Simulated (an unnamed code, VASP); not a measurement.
## One calculation of Al9H, two programs

```
CELL_PARAMETERS angstrom
2.85432 0.00000 0.00000
-1.42716 9.70333 0.00000
0.00000 0.00000 21.79027
ATOMIC_POSITIONS crystal
Al 0.53245 0.06490 0.18357
Al 0.67097 0.34194 0.22928
Al 0.29867 0.59735 0.23842
Al 0.92638 0.85275 0.24756
Al 0.06397 0.12774 0.29371
Al 0.19959 0.40427 0.34526
Al 0.82885 0.65971 0.35245
Al 0.45264 0.91113 0.36076
Al 0.59252 0.18146 0.40340
H 0.34252 0.93146 0.52135
```

Alike in both runs: task single point; functional PBE; k mesh 9 × 3 × 1; occupations gaussian, width 0.1 eV; no spin polarisation.

|  | VASP | unnamed code |
| --- | --- | --- |
| version | VASP 6.6.1 | unnamed code |
| potentials or method | VASP PAW PBE potentials, release 64 (Al, H) | scalar-relativistic, plane waves, PAW |
| plane-wave cutoff (eV) | 520 | 420 |
| valence electrons in the cell | 28 | 28 |

|  | VASP | unnamed code | unnamed code less VASP |
| --- | --- | --- | --- |
| gap on the k mesh at the Fermi level (eV) | none | none | - |
| rms of the force components (eV/Å) | 0.121 | 0.121 | +0.0004 |

Atom by atom the forces differ by 0.001 eV/Å (rms over components). A gap of «none» marks a metal or a gap that the smearing closes. With one functional, cell and mesh, what is left measures potentials, basis and numerics.

Run times:

- unnamed code: 9.4 s of wall time on 1 thread of an Intel Xeon 6975P-C (Granite Rapids), started by `dft run input.yaml --threads 1 --pin off --max-ram 3072MiB --backend cpu --events-out ev --progress --plain --runs-dir out`.

Each run was timed once on a host shared with other jobs, which can slow it. A run may also have computed things that aren't shown. The unnamed code was a development build. These times show the scale of the cost.
